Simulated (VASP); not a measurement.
# ErH (P6_3/mmc) in VASP: notebook, part 2 of 3

VASP 6.6.1. The steps go on from the part before.

**3. Single point, PBE**

This run uses another cell than the first one, of 14.96 Å³/atom.

Input file INCAR:

```
ALGO     = All            # electronic algorithm
EDIFF    = 1E-6           # SCF threshold, eV
ENCUT    = 690            # plane-wave cutoff, eV
GGA      = PE             # functional
GGA_COMPAT= F            
ISEARCH  = 1            
ISIF     = 2              # what is computed and relaxed
ISMEAR   = 0              # smearing method
KPAR     = 4            
LASPH    = T              # aspherical terms in the spheres
LCHARG   = F              # write CHGCAR
LMAXMIX  = 6              # l up to which the mixer works
LREAL    = F              # projectors in reciprocal space
LWAVE    = F              # write WAVECAR
NBANDS   = 31             # bands
NELM     = 300            # most SCF steps
PREC     = Accurate       # precision mode
SIGMA    = 0.1            # smearing width, eV
```

Input file KPOINTS:

```
k-points
0
Gamma
  6 6 4
```

Input file POSCAR:

```
ErH
1.0
    3.6054407111      0.0000000000      0.0000000000
   -1.8027203555      3.1224032476      0.0000000000
    0.0000000000      0.0000000000      5.3154274202
Er H
2 2
Direct
    0.3333333333      0.6666666667      0.2500000000
    0.6666666667      0.3333333333      0.7500000000
    0.0000000000      0.0000000000      0.0000000000
    0.0000000000      0.0000000000      0.5000000000
```

Potentials or basis: VASP PAW PBE potentials, release 64 (Er, H).

Launch:

```
> cat potpaw_PBE.64/Er/POTCAR potpaw_PBE.64/H/POTCAR > POTCAR
> mpirun -np 4 vasp_std > vasp.out
```

OUTCAR:

```text
EDIFF = 1E-6
   ENCUT = 690
   GGA = PE
   ISIF = 2
   ISMEAR = 0
   LASPH = T
   LREAL = F
   NELM = 300
   PREC = Accurate

 ion  position               nearest neighbor table
   1  0.333  0.667  0.250-   2 3.38   2 3.38   2 3.38   2 3.38   2 3.38   2 3.38
   2  0.667  0.333  0.750-   1 3.38   1 3.38   1 3.38   1 3.38   1 3.38   1 3.38
   3  0.000  0.000  0.000-
   4  0.000  0.000  0.500-

  LATTYP: Found a hexagonal cell.
 ALAT       =     3.6054407111
 C/A-ratio  =     1.4742795253

  Lattice vectors:

 A1 = (   3.6054407111,   0.0000000000,   0.0000000000)
 A2 = (  -1.8027203555,   3.1224032476,   0.0000000000)
 A3 = (   0.0000000000,   0.0000000000,   5.3154274202)

Analysis of symmetry for initial positions (statically):
=====================================================================
 Subroutine PRICEL returns:
 Original cell was already a primitive cell.

 Routine SETGRP: Setting up the symmetry group for a
 hexagonal supercell.

 Subroutine GETGRP returns: Found 24 space group operations
 (whereof 12 operations were pure point group operations)
 out of a pool of 24 trial point group operations.

The static configuration has the point symmetry D_3d.
 The point group associated with its full space group is D_6h.

Analysis of symmetry for dynamics (positions and initial velocities):
=====================================================================
 Subroutine PRICEL returns:
 Original cell was already a primitive cell.

 Routine SETGRP: Setting up the symmetry group for a
 hexagonal supercell.

 Subroutine GETGRP returns: Found 24 space group operations
 (whereof 12 operations were pure point group operations)
 out of a pool of 24 trial point group operations.

The dynamic configuration has the point symmetry D_3d.
 The point group associated with its full space group is D_6h.

 Subroutine INISYM returns: Found 24 space group operations
 (whereof 12 operations are pure point group operations),
 and found     1 'primitive' translations

----------------------------------------------------------------------------------------

                                     Primitive cell

  volume of cell :      59.8392

  direct lattice vectors                    reciprocal lattice vectors
     3.605440711  0.000000000  0.000000000     0.277358603  0.160133064  0.000000000
    -1.802720355  3.122403248  0.000000000     0.000000000  0.320266129  0.000000000
     0.000000000  0.000000000  5.315427420     0.000000000  0.000000000  0.188131625

  length of vectors
     3.605440711  3.605440711  5.315427420     0.320266129  0.320266129  0.188131625

  position of ions in fractional coordinates (direct lattice)
     0.333333333  0.666666667  0.250000000
     0.666666667  0.333333333  0.750000000
     0.000000000  0.000000000  0.000000000
     0.000000000  0.000000000  0.500000000

  ion indices of the primitive-cell ions
   primitive index   ion index
                 1           1
                 2           2
                 3           3
                 4           4

----------------------------------------------------------------------------------------

 KPOINTS: k-points

Automatic generation of k-mesh.
 Grid dimensions read from file:
 generate k-points for:    6    6    4

 Generating k-lattice:

  Cartesian coordinates                     Fractional coordinates (reciprocal lattice)
     0.046226434  0.026688844  0.000000000     0.166666667  0.000000000  0.000000000
     0.000000000  0.053377688  0.000000000     0.000000000  0.166666667  0.000000000
     0.000000000  0.000000000  0.047032906     0.000000000  0.000000000  0.250000000

  Length of vectors
     0.053377688  0.053377688  0.047032906

  Shift w.r.t. Gamma in fractional coordinates (k-lattice)
     0.000000000  0.000000000  0.000000000

 Subroutine IBZKPT returns following result:
 ===========================================

 Found     21 irreducible k-points:

 Following reciprocal coordinates:
            Coordinates               Weight
  0.000000  0.000000  0.000000      1.000000
  0.166667 -0.000000  0.000000      6.000000
  0.333333 -0.000000  0.000000      6.000000
  0.500000  0.000000  0.000000      3.000000
  0.166667  0.166667  0.000000      6.000000
  0.333333  0.166667  0.000000     12.000000
[... 13 lines left out ...]
  0.333333  0.166667  0.500000     12.000000
  0.333333  0.333333  0.500000      2.000000
   k-points           NKPTS =     21   k-points in BZ     NKDIM =     21   number of bands    NBANDS=     31
   number of dos      NEDOS =    301   number of ions     NIONS =      4
   total plane-waves  NPLWV =  49152
   dimension x,y,z NGX =    32 NGY =   32 NGZ =   48
   dimension x,y,z NGXF=    64 NGYF=   64 NGZF=   96
   ions per type =               2   2
   NGX,Y,Z   is equivalent  to a cutoff of  14.76, 14.76, 15.01 a.u.
   NGXF,Y,Z  is equivalent  to a cutoff of  29.51, 29.51, 30.03 a.u.
 SYSTEM =  unknown system
   PREC   = accura    normal or accurate (medium, high low for compatibility)
   ISTART =      0    job   : 0-new  1-cont  2-samecut
   ICHARG =      2    charge: 1-file 2-atom 10-const
   ISPIN  =      1    spin polarized calculation?
   LNONCOLLINEAR =      F non collinear calculations
   LSORBIT =      F    spin-orbit coupling
   LASPH  =      T    aspherical Exc in radial PAW
   ENCUT  =  690.0 eV  50.71 Ry    7.12 a.u.   7.72  7.72 11.38*2*pi/ulx,y,z
   NELM   =    300;   NELMIN=  2; NELMDL= -5     # of ELM steps
   EDIFF  = 0.1E-05   stopping-criterion for ELM
   LREAL  =      F    real-space projection
   EDIFFG = 0.1E-04   stopping-criterion for IOM
   NSW    =      0    number of steps for IOM
   IBRION =     -1    ionic relax: 0-MD 1-quasi-New 2-CG
   NFREE  =      0    steps in history (QN), initial steepest desc. (CG)
   ISIF   =      2    stress and relaxation
   ISYM   =      2    0-nonsym 1-usesym 2-fastsym
   POTIM  = 0.5000    time-step for ionic-motion
   TEBEG  =    0.0;   TEEND  =   0.0 temperature during run
   PSTRESS=    0.0 pullay stress
   NELECT =      46.0000    total number of electrons
   NUPDOWN=      -1.0000    fix difference up-down
   EMIN   =  10.00;   EMAX   =-10.00  energy-range for DOS
   EFERMI =   0.00;   METHOD = LEGACY
   ISMEAR =     0;   SIGMA  =   0.10  broadening in eV -4-tet -1-fermi 0-gaus
   EFERMI_NEDOS =   21; number of points for ismear=-14 and -15
   IALGO  =     58    algorithm
   IMIX   =      4    mixing-type and parameters
     AMIX     =   0.40;   BMIX     =  1.00
     AMIX_MAG =   1.60;   BMIX_MAG =  1.00
  volume/ion in A,a.u.               =      14.96       100.95
  Fermi-wavevector in a.u.,A,eV,Ry     =   1.499681  2.833986 30.600095  2.249044
  Thomas-Fermi vector in A             =   2.611279
   LORBIT       =      0    0 simple, 1 ext, 2 COOP (PROOUT), +10 PAW based schemes
   GGA     = PE    functional components
   LHFCALC =     F    Hartree Fock is set to
   AEXX    =    0.0000 exact exchange contribution
   IVDW    =     0    specifies the selected vdW correction
   LEPSILON=     F    determine dielectric tensor
   LRPA    =     F    only Hartree local field effects (RPA)
 non-spin polarized calculation
 Gauss-broadening in eV      SIGMA  =   0.10
  energy-cutoff  :      690.00
  volume of cell :       59.84
 maximum number of plane-waves:      2489
 NGX is ok and might be reduce to    32

 number of electron      46.0000013 magnetization

 Free energy of the ion-electron system (eV)
  ---------------------------------------------------
  ext. energy  EPLUGINS =         0.00000000
  ---------------------------------------------------
  free energy    TOTEN  =       -16.08425690 eV

  energy without entropy =      -15.83005827  energy(sigma->0) =      -15.95715758

 E-fermi :   2.9028     XC(G=0): -10.7518

 val. band max:        2.8971464925   @ k =   0.1667   0.1667   0.0000
 cond. band min:       2.9264057094   @ k =   0.5000   0.0000   0.2500
 fundamental gap:      0.0292592169
 Fermi energy:         2.9027659134

 k-point     1 :       0.0000    0.0000    0.0000
  band No.  band energies     occupation
      1     -45.1845      2.00000
      2     -45.0981      2.00000
      3     -20.1117      2.00000
      4     -19.3899      2.00000
      5     -19.3899      2.00000
      6     -19.2265      2.00000
[... 703 lines left out ...]
     30       6.8520      0.00000
     31       8.6897      0.00000

------------------------ aborting loop because EDIFF is reached ----------------------------------------

  FORCE on cell =-STRESS in cart. coord.  units (eV):
  Direction    XX          YY          ZZ          XY          YZ          ZX
  --------------------------------------------------------------------------------------
  -------------------------------------------------------------------------------------
  Total       -0.3585342     -0.3585342      0.9932875     -0.0000000      0.0000000     -0.0000000
  in kB       -9.5996563     -9.5996563     26.5950004     -0.0000000      0.0000000     -0.0000000
  external PRESSURE =       2.4652293 kB  Pullay stress =       0.0000000 kB

 VOLUME and BASIS-vectors are now :
 -----------------------------------------------------------------------------
  energy-cutoff  :      690.00
  volume of cell :       59.84
      direct lattice vectors                 reciprocal lattice vectors
     3.605440711  0.000000000  0.000000000     0.277358603  0.160133064  0.000000000
    -1.802720355  3.122403248  0.000000000     0.000000000  0.320266129  0.000000000
     0.000000000  0.000000000  5.315427420     0.000000000  0.000000000  0.188131625

 POSITION                                       TOTAL-FORCE (eV/Angst)
 -----------------------------------------------------------------------------------
     -0.00000      2.08160      1.32886        -0.000000      0.000000     -0.000000
      1.80272      1.04080      3.98657         0.000000     -0.000000      0.000000
      0.00000      0.00000      0.00000         0.000000      0.000000      0.000000
      0.00000      0.00000      2.65771         0.000000      0.000000      0.000000
 -----------------------------------------------------------------------------------
    total drift:                               -0.000000      0.000000     -0.000000

  FREE ENERGIE OF THE ION-ELECTRON SYSTEM (eV)
  ---------------------------------------------------
  free  energy   TOTEN  =       -16.0842568958 eV

  energy  without entropy=      -15.8300664872  energy(sigma->0) =      -15.95716169
```

It took 2.6 min on 4 MPI ranks of AMD EPYC 7R13 (Zen 3), shared host; peak memory 0.26 GiB.

What came out:

```
Free energy            : -16.0843 eV
Pressure               : 0.2 GPa
Band gap on the k mesh : zero (bands 23 and 24 overlap by 0.03 eV)
```

Stress tensor (GPa, compression positive):
```
-0.96  0.00  0.00
 0.00 -0.96  0.00
 0.00  0.00  2.66
```

Levels at points of the mesh, in eV from the Fermi level:
| k point | band 22 | band 23 | band 24 | band 25 | band 26 | band 27 |
| --- | --- | --- | --- | --- | --- | --- |
| (0.00, 0.00, 0.00) | -0.08 | -0.05 | -0.04 | 0.08 | 2.32 | 2.32 |
| (0.50, 0.00, 0.00) | -0.05 | -0.04 | -0.03 | -0.01 | 0.08 | 1.84 |
| (0.00, 0.00, 0.50) | -0.03 | -0.03 | -0.03 | 1.59 | 1.59 | 2.21 |
| (0.50, 0.00, 0.50) | -0.05 | -0.05 | -0.05 | 0.46 | 0.46 | 1.33 |

Caveat: spin-orbit coupling is left out, which moves the levels of the heavy elements; semilocal functionals describe open f shells poorly, which spoils levels, moments and volumes. Spin polarisation is off, so any magnetic state and its effect on volume and gap are missing.

(Part 2 of 3 ends here.)

The gap in the log of VASP goes by the Fermi energy; the results here count the filled bands.